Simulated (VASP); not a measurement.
AgBr:

```xyz
2
Lattice="0.0000 2.8702 2.8702 2.8702 0.0000 2.8702 2.8702 2.8702 0.0000" Properties=species:S:1:pos:R:3 pbc="T T T"
Ag    0.0000    0.0000    0.0000
Br    2.8702    2.8702    2.8702
```

Base run:

| Item | Value |
| --- | --- |
| Program | VASP 6.6.1 |
| Functional | SVWN5 |
| Potentials or basis | VASP PAW PBE potentials, release 64 (Ag, Br) |
| Cutoff | 500 eV |
| k mesh | 8 × 8 × 8 |
| Occupations | fermi-dirac, width 0.05 eV |
| Spin | no spin polarisation |

Its results: band gap on the k mesh 0.38 eV (least direct gap 2.31 eV); pressure -4.3 GPa.

Problem. After a change of settings the same cell gave: band gap on the k mesh 0.84 eV (least direct gap 2.78 eV); pressure 5.1 GPa. Which change was it?
A. functional from SVWN5 to PBE; hubbard terms from none to Ag d U = 3.5 eV
B. functional from SVWN5 to PBEsol; dispersion from none to D4
C. functional from SVWN5 to RPBE
D. functional from SVWN5 to BLYP; dispersion from none to D4

Solution. C.

RPBE binds less tightly than SVWN5, so the same cell stands under more pressure.

Caveats: the PAW data sets were made with another functional, which shifts forces and pressure a little; the cell stands under tension (at least some runs); semilocal functionals underestimate gaps, and a narrow one can read as zero (at least some runs); the cell stands under pressure (at least some runs).

Wall time of the runs with 2 atoms in the input: SVWN5 single point, 34 s; PBE+U single point, 36 s; RPBE single point, 37 s; PBEsol+D4 single point, 40 s; BLYP+D4 single point, 53 s. They ran on one MPI rank of Intel Xeon 8259CL. Launch command: `mpirun -np 1 vasp_std > vasp.out`. Each time covers all that its run computed. The hosts were shared, so the times are rough.
